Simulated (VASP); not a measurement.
# Cs (P6_3/mmc) in VASP: a series of runs

Runs on Cs. Level: LDA. Tasks: single point.

All numbers are computed with VASP 6.6.1; they aren't measurements. Logs are shortened: lines on timing, memory, paths and dates and some standing lists are left out, and cuts for length are marked.

**1. The cell of the first run**

It takes space group P6_3/mmc (No. 194, hexagonal). Conventional cell: a = 5.271 Å, b = 5.271 Å, c = 17.274 Å, α = 90.00°, β = 90.00°, γ = 120.00°.

This isn't the form of Cs at room conditions, which is bcc.

**2. Single point, LDA (103.93 Å³/atom)**

File INCAR:

```
ALGO = Normal
EDIFF = 1E-7
ENCUT = 520
ISIF = 2
ISMEAR = -1
LASPH = True
LCHARG = True
LELF = True
LREAL = False
LVHAR = True
LWAVE = False
NBANDS = 26
NELM = 100
PREC = Accurate
SIGMA = 0.1
```

File KPOINTS:

```
k-points
0
Gamma
  8 8 3
```

File POSCAR:

```
Cs
1.0
    5.2714010053      0.0000000000      0.0000000000
   -2.6357005026      4.5651671841      0.0000000000
    0.0000000000      0.0000000000     17.2742185380
Cs
4
Direct
    0.0000000000      1.0000000000      0.0000000000
    0.0000000000      1.0000000000      0.5000000000
    0.3333333333      0.6666666667      0.2500000000
    0.6666666667      0.3333333333      0.7500000000
```

Potentials or basis: VASP PAW LDA potentials, release 64 (Cs_sv).

Started as:

```bash
cat potpaw_LDA.64/Cs_sv/POTCAR > POTCAR
mpirun -np 1 vasp_std > vasp.out
```

OUTCAR:

```text
EDIFF = 1E-7
   ENCUT = 520
   ISIF = 2
   ISMEAR = -1
   LASPH = True
   LREAL = False
   NELM = 100
   PREC = Accurate

 ion  position               nearest neighbor table
   1  0.000  0.000  0.000-
   2  0.000  0.000  0.500-
   3  0.333  0.667  0.250-
   4  0.667  0.333  0.750-

  LATTYP: Found a hexagonal cell.
 ALAT       =     5.2714010053
 C/A-ratio  =     3.2769691626

  Lattice vectors:

 A1 = (   5.2714010053,   0.0000000000,   0.0000000000)
 A2 = (  -2.6357005026,   4.5651671841,   0.0000000000)
 A3 = (   0.0000000000,   0.0000000000,  17.2742185380)

Analysis of symmetry for initial positions (statically):
=====================================================================
 Subroutine PRICEL returns:
 Original cell was already a primitive cell.

 Routine SETGRP: Setting up the symmetry group for a
 hexagonal supercell.

 Subroutine GETGRP returns: Found 24 space group operations
 (whereof 12 operations were pure point group operations)
 out of a pool of 24 trial point group operations.

The static configuration has the point symmetry D_3d.
 The point group associated with its full space group is D_6h.

Analysis of symmetry for dynamics (positions and initial velocities):
=====================================================================
 Subroutine PRICEL returns:
 Original cell was already a primitive cell.

 Routine SETGRP: Setting up the symmetry group for a
 hexagonal supercell.

 Subroutine GETGRP returns: Found 24 space group operations
 (whereof 12 operations were pure point group operations)
 out of a pool of 24 trial point group operations.

The dynamic configuration has the point symmetry D_3d.
 The point group associated with its full space group is D_6h.

 Subroutine INISYM returns: Found 24 space group operations
 (whereof 12 operations are pure point group operations),
 and found     1 'primitive' translations

----------------------------------------------------------------------------------------

                                     Primitive cell

  volume of cell :     415.7011

  direct lattice vectors                    reciprocal lattice vectors
[... 78 lines left out ...]
   ISTART =      0    job   : 0-new  1-cont  2-samecut
   ICHARG =      2    charge: 1-file 2-atom 10-const
   ISPIN  =      1    spin polarized calculation?
   LNONCOLLINEAR =      F non collinear calculations
   LSORBIT =      F    spin-orbit coupling
   LASPH  =      T    aspherical Exc in radial PAW
   ENCUT  =  520.0 eV  38.22 Ry    6.18 a.u.   9.80  9.80 32.12*2*pi/ulx,y,z
   NELM   =    100;   NELMIN=  2; NELMDL= -5     # of ELM steps
   EDIFF  = 0.1E-06   stopping-criterion for ELM
   LREAL  =      F    real-space projection
   EDIFFG = 0.1E-05   stopping-criterion for IOM
   NSW    =      0    number of steps for IOM
   IBRION =     -1    ionic relax: 0-MD 1-quasi-New 2-CG
   NFREE  =      0    steps in history (QN), initial steepest desc. (CG)
   ISIF   =      2    stress and relaxation
   ISYM   =      2    0-nonsym 1-usesym 2-fastsym
   POTIM  = 0.5000    time-step for ionic-motion
   TEBEG  =    0.0;   TEEND  =   0.0 temperature during run
   PSTRESS=    0.0 pullay stress
   NELECT =      36.0000    total number of electrons
   NUPDOWN=      -1.0000    fix difference up-down
   EMIN   =  10.00;   EMAX   =-10.00  energy-range for DOS
   EFERMI =   0.00;   METHOD = LEGACY
   ISMEAR =    -1;   SIGMA  =   0.10  broadening in eV -4-tet -1-fermi 0-gaus
   EFERMI_NEDOS =   21; number of points for ismear=-14 and -15
   IALGO  =     38    algorithm
   IMIX   =      4    mixing-type and parameters
     AMIX     =   0.40;   BMIX     =  1.00
     AMIX_MAG =   1.60;   BMIX_MAG =  1.00
  volume/ion in A,a.u.               =     103.93       701.32
  Fermi-wavevector in a.u.,A,eV,Ry     =   0.724295  1.368718  7.137654  0.524603
  Thomas-Fermi vector in A             =   1.814728
   LORBIT       =      0    0 simple, 1 ext, 2 COOP (PROOUT), +10 PAW based schemes
   GGA     = CA    functional components
   LHFCALC =     F    Hartree Fock is set to
   AEXX    =    0.0000 exact exchange contribution
   IVDW    =     0    specifies the selected vdW correction
   LEPSILON=     F    determine dielectric tensor
   LRPA    =     F    only Hartree local field effects (RPA)
 non-spin polarized calculation
  energy-cutoff  :      520.00
  volume of cell :      415.70
 maximum number of plane-waves:     11218
 NGX is ok and might be reduce to    40

 number of electron      36.0000005 magnetization

 Free energy of the ion-electron system (eV)
  ---------------------------------------------------
  ext. energy  EPLUGINS =         0.00000000
  ---------------------------------------------------
  free energy    TOTEN  =        -4.03809487 eV

  energy without entropy =       -3.87171359  energy(sigma->0) =       -3.95490423

 E-fermi :   0.5375     XC(G=0):  -5.8078

 val. band max:        0.5122371080   @ k =   0.5000  -0.0000   0.3333
 cond. band min:       0.5586273843   @ k =   0.2500   0.2500   0.3333
 fundamental gap:      0.0463902762
 Fermi energy:         0.5374995777

 k-point     1 :       0.0000    0.0000    0.0000
  band No.  band energies     occupation
      1     -23.2119      2.00000
      2     -23.2074      2.00000
      3     -23.2065      2.00000
      4     -23.2020      2.00000
      5     -10.1260      2.00000
      6     -10.0312      2.00000
[... 569 lines left out ...]
     25       1.8467      0.00000
     26       2.0198      0.00000

------------------------ aborting loop because EDIFF is reached ----------------------------------------

  FORCE on cell =-STRESS in cart. coord.  units (eV):
  Direction    XX          YY          ZZ          XY          YZ          ZX
  --------------------------------------------------------------------------------------
  -------------------------------------------------------------------------------------
  Total       -0.4180171     -0.4180171     -0.4985152     -0.0000000      0.0000000      0.0000000
  in kB       -1.6111037     -1.6111037     -1.9213560     -0.0000000      0.0000000      0.0000000
  external PRESSURE =      -1.7145211 kB  Pullay stress =       0.0000000 kB

 VOLUME and BASIS-vectors are now :
 -----------------------------------------------------------------------------
  energy-cutoff  :      520.00
  volume of cell :      415.70
      direct lattice vectors                 reciprocal lattice vectors
     5.271401005  0.000000000  0.000000000     0.189702889  0.109525014  0.000000000
    -2.635700503  4.565167184  0.000000000     0.000000000  0.219050028  0.000000000
     0.000000000  0.000000000 17.274218538     0.000000000  0.000000000  0.057889739

 POSITION                                       TOTAL-FORCE (eV/Angst)
 -----------------------------------------------------------------------------------
      0.00000      0.00000      0.00000         0.000000      0.000000      0.000000
      0.00000      0.00000      8.63711         0.000000      0.000000      0.000000
     -0.00000      3.04344      4.31855        -0.000000     -0.000000      0.000000
      2.63570      1.52172     12.95566         0.000000      0.000000     -0.000000
 -----------------------------------------------------------------------------------
    total drift:                                0.000000      0.000000      0.000000

  FREE ENERGIE OF THE ION-ELECTRON SYSTEM (eV)
  ---------------------------------------------------
  free  energy   TOTEN  =        -4.0380948726 eV

  energy  without entropy=       -3.8717135889  energy(sigma->0) =       -3.95490423
```

Run time: 1.8 min. Hardware: 1 thread of Intel Xeon 6975P-C (Granite Rapids), shared host; peak memory 0.43 GiB.

What came out:

```
Free energy            : -4.0381 eV
Pressure               : -0.2 GPa
Band gap on the k mesh : zero (bands 18 and 19 overlap by 1.66 eV)
```

Levels at points of the mesh, in eV from the Fermi level:
| k point | band 16 | band 17 | band 18 | band 19 | band 20 | band 21 |
| --- | --- | --- | --- | --- | --- | --- |
| (0.00, 0.00, 0.00) | -10.47 | -1.78 | -1.11 | -1.11 | -0.10 | 0.94 |
| (0.50, 0.00, 0.00) | -10.49 | -0.07 | 0.11 | 0.23 | 0.32 | 0.86 |

Caveat: spin-orbit coupling is left out, which moves the levels of the heavy elements.

**3. Single point, LDA (107.77 Å³/atom)**

This run uses another cell than the first one, of 107.77 Å³/atom.

File INCAR:

```
SYSTEM = Cs
  PREC = Accurate
  ENCUT = 520
  EDIFF = 1E-6
  ISMEAR = -1
  SIGMA = 0.1
  LREAL = .False.
  LASPH = .True.
  NELM = 100
  ALGO = Normal
  ISIF = 2
  LWAVE = .False.
  LCHARG = .False.
  NBANDS = 26
```

File KPOINTS:

```
Automatic mesh
0
Gamma
  8 8 3
  0 0 0
```

File POSCAR:

```
Cs
1.0
    5.3356927197      0.0000000000      0.0000000000
   -2.6678463598      4.6208454420      0.0000000000
    0.0000000000      0.0000000000     17.4849005035
Cs
4
Direct
    0.0000000000      1.0000000000      0.0000000000
    0.0000000000      1.0000000000      0.5000000000
    0.3333333333      0.6666666667      0.2500000000
    0.6666666667      0.3333333333      0.7500000000
```

Potentials or basis: VASP PAW LDA potentials, release 64 (Cs_sv).

Started as:

```bash
cat potpaw_LDA.64/Cs_sv/POTCAR > POTCAR
mpirun -np 1 vasp_std > vasp.out
```

Run time: 1.7 min. Hardware: 1 thread of Intel Xeon 6975P-C (Granite Rapids), shared host; peak memory 0.45 GiB.

Results (log left out):

```yaml
Free_energy: -4.0192 eV
Pressure: -0.2 GPa
Band_gap_on_the_k_mesh: zero (bands 18 and 19 overlap by 1.63 eV)
```

Levels at points of the mesh, in eV from the Fermi level:
```csv
k point,band 14,band 15,band 16,band 17,band 18,band 19,band 20,band 21,band 22,band 23
"(0.00, 0.00, 0.00)",-10.50,-10.49,-10.49,-1.74,-1.09,-1.09,-0.08,0.90,1.63,1.64
"(0.50, 0.00, 0.00)",-10.54,-10.52,-10.52,-0.06,0.13,0.23,0.33,0.85,0.98,0.99
```

Caveat: spin-orbit coupling is left out, which moves the levels of the heavy elements.

**4. Single point, LDA**

This run uses another cell than the first one, of 96.23 Å³/atom.

File INCAR:

```
  PREC = Accurate
  ENCUT = 520
  EDIFF = 1E-6
  ISMEAR = -1
  SIGMA = 0.1
  LREAL = F
  LASPH = T
  NELM = 60
  ALGO = Normal
  ISIF = 2
  LWAVE = F
  LCHARG = F
  GGA = CA
  NBANDS = 26
```

File KPOINTS:

```
regular mesh
0
Gamma
  9 9 3
```

File POSCAR:

```
Cs
1.0
    5.1378900149      0.0000000000      0.0000000000
   -2.5689450074      4.4495432748      0.0000000000
    0.0000000000      0.0000000000     16.8367071397
Cs
4
Direct
    0.0000000000      1.0000000000      0.0000000000
    0.0000000000      1.0000000000      0.5000000000
    0.3333333333      0.6666666667      0.2500000000
    0.6666666667      0.3333333333      0.7500000000
```

Started as:

```bash
cat potpaw_LDA.64/Cs_sv/POTCAR > POTCAR
mpirun -np 1 vasp_std > vasp.out
```

It took 1.9 min on 1 thread of Intel Xeon 6975P-C (Granite Rapids), shared host; peak memory 0.43 GiB.

It converged, with:

```
Free energy            : -4.0596 eV
Pressure               : 0.0 GPa
Band gap on the k mesh : zero (bands 18 and 19 overlap by 1.87 eV)
```

Levels at points of the mesh, in eV from the Fermi level:
```
           k point  band 16  band 17  band 18  band 19  band 20  band 21
(0.00, 0.00, 0.00)   -10.42    -1.86    -1.14    -1.14    -0.13     1.03
```

Caveat: spin-orbit coupling is left out, which moves the levels of the heavy elements.

**5. The runs side by side**

```csv
cell,k mesh,gap on the mesh (eV),pressure (GPa)
"a = 5.271, b = 5.271, c = 17.274 Å, angles 90.0, 90.0, 120.0°, 4 atoms",8 × 8 × 3,none,-0.2
"a = 5.336, b = 5.336, c = 17.485 Å, angles 90.0, 90.0, 120.0°, 4 atoms",8 × 8 × 3,none,-0.2
"a = 5.138, b = 5.138, c = 16.837 Å, angles 90.0, 90.0, 120.0°, 4 atoms",9 × 9 × 3,none,0.0
```

Alike in all rows: task single point; level LDA; potentials or basis VASP PAW LDA potentials, release 64 (Cs_sv); no spin polarisation; cutoff (eV) 520; smearing fermi-dirac 0.1 eV.

Caveats: spin-orbit coupling is left out, which moves the levels of the heavy elements.

Total energies depend on the potentials used, so only differences within one code and one set of settings carry meaning.

The gap in the log of VASP goes by the Fermi energy; the results here count the filled bands.